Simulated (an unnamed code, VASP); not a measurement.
Two plane-wave programs on NiO

```xyz
2
Lattice="0.0000 2.0719 2.0719 2.0719 0.0000 2.0719 2.0719 2.0719 0.0000" Properties=species:S:1:pos:R:3 pbc="T T T"
Ni    0.0000    0.0000    0.0000
O     2.0719    2.0719    2.0719
```

Alike in both runs: task single point; functional BLYP; dispersion D4; k mesh 11 × 11 × 11; occupations fermi-dirac, width 0.05 eV; collinear spin.

```csv
,VASP,unnamed code
version,VASP 6.6.1,unnamed code
potentials or method,"VASP PAW PBE potentials, release 64 (Ni_sv_GW, O)",unnamed-code PAW
plane-wave cutoff (eV),700,420
valence electrons in the cell,24,24
```

VASP gave:

- gap on the k mesh at the Fermi level (eV): none
- pressure (GPa): 7.7
- net moment per atom (μB): 0.80
- size of the moment on the site where the two differ most (μB): 1.32

Q: Which values does the unnamed code return?

A: gap on the k mesh at the Fermi level (eV): none; pressure (GPa): 8.6; net moment per atom (μB): 0.80; size of the moment on the site where the two differ most (μB): 1.29.

VASP's potentials were made for PBE, not for BLYP. Site moments also hang on the region over which each program counts them. A gap of «none» marks a metal or a gap that the smearing closes.

Cost of the runs:

- unnamed code: 2.9 s of wall time on 2 threads of an Arm Neoverse V1, started by `dft run input.yaml --threads 2 --pin off --max-ram 5120MiB --backend cpu --events-out ev --progress --plain --runs-dir out`.

Each time is that of a single run on a host shared with other jobs, which can slow it. A time includes anything else that the run computed. The unnamed code was a development build. These times show the scale of the cost.
